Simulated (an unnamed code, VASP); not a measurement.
# Zr3Ag in VASP and in the unnamed code

File INCAR:

```
SYSTEM = Zr3Ag
  PREC = Accurate
  ENCUT = 500
  EDIFF = 1E-6
  ISMEAR = 0
  SIGMA = 0.05
  LREAL = .FALSE.
  LASPH = .TRUE.
  NELM = 120
  ALGO = Normal
  ISIF = 2
  LWAVE = .FALSE.
  LCHARG = .FALSE.
  NBANDS = 32
  GGA_COMPAT = .FALSE.
```

File KPOINTS:

```
Automatic mesh
0
G
  8 8 8
  0 0 0
```

The input POSCAR:

```
Zr3Ag
1.0
    4.4164950000      0.0000000000      0.0000000000
    0.0000000000      4.4164950000      0.0000000000
    0.0000000000      0.0000000000      4.4164950000
Zr Ag
3 1
Direct
    0.5339635842      0.5000000000      0.0000000000
    0.0000000000      0.5000000000      0.5000000000
    0.5000000000      0.0000000000      0.5000000000
    0.0000000000      0.0000000000      0.0000000000
```

Input for the unnamed code:

```yaml
crystal:
  lattice:
    - [4.416495, 0.0, 0.0]
    - [0.0, 4.416495, 0.0]
    - [0.0, 0.0, 4.416495]
  atoms:
    - { symbol: Zr, position: [0.5339635842, 0.5, 0.0] }
    - { symbol: Zr, position: [0.0, 0.5, 0.5] }
    - { symbol: Zr, position: [0.5, 0.0, 0.5] }
    - { symbol: Ag, position: [0.0, 0.0, 0.0] }
basis:
  ecutwfc: 420
  fft_grid_basis: typed
kpoints:
  mp_grid: { grid: [8, 8, 8] }
hamiltonian:
  xc: lda
scf:
  occupations: { method: gaussian, width: 0.05 }
output:
  forces: true
  stress: true
  eigenvalues: true
  bader: true
  write_density: true
  volumetric_format: npy
```

Alike in both runs: task single point; functional LDA; k mesh 8 × 8 × 8; occupations gaussian, width 0.05 eV; no spin polarisation.

```csv
,VASP,unnamed code
version,VASP 6.6.1,unnamed code
potentials or method,"VASP PAW LDA potentials, release 64 (Zr_sv, Ag), cutoff 500 eV","scalar-relativistic, plane waves, PAW"
valence electrons in the cell,47,55
```

The unnamed code gave:

- gap on the k mesh at the Fermi level (eV): none
- pressure (GPa): -7.8
- traceless stress, the component that is largest in VASP (GPa): -0.06
- rms of the force components (eV/Å): 0.224

Question: What did VASP give for the same quantities?

Answer: gap on the k mesh at the Fermi level (eV): none; pressure (GPa): -7.6; traceless stress, the component that is largest in VASP (GPa): -0.07; rms of the force components (eV/Å): 0.225.

LDA's correlation is that of Perdew and Zunger in VASP and of Perdew and Wang (1992) in the unnamed code. Atom by atom the forces differ by 0.002 eV/Å (rms over components). A gap of «none» marks a metal or a gap that the smearing closes. VASP's potentials hold 47 valence electrons a cell and the unnamed code's 55, so a difference there can come from the potentials and not from the codes.

Time and hardware:

|  | VASP | unnamed code |
| --- | --- | --- |
| wall time | not given | 55 s |
| run on | 1 core | 1 thread |
| processor | Intel Xeon 8259CL | Arm Neoverse V1 |
| launch command | `mpirun -np 1 vasp_std > vasp.out` | `dft run input.yaml --threads 1 --pin off --max-ram 2560MiB --backend cpu --events-out ev --progress --plain --runs-dir out` |

Each time is that of a single run on a host shared with other jobs, which can slow it. A time includes anything else that the run computed. The unnamed code was a development build. These times show the scale of the cost.
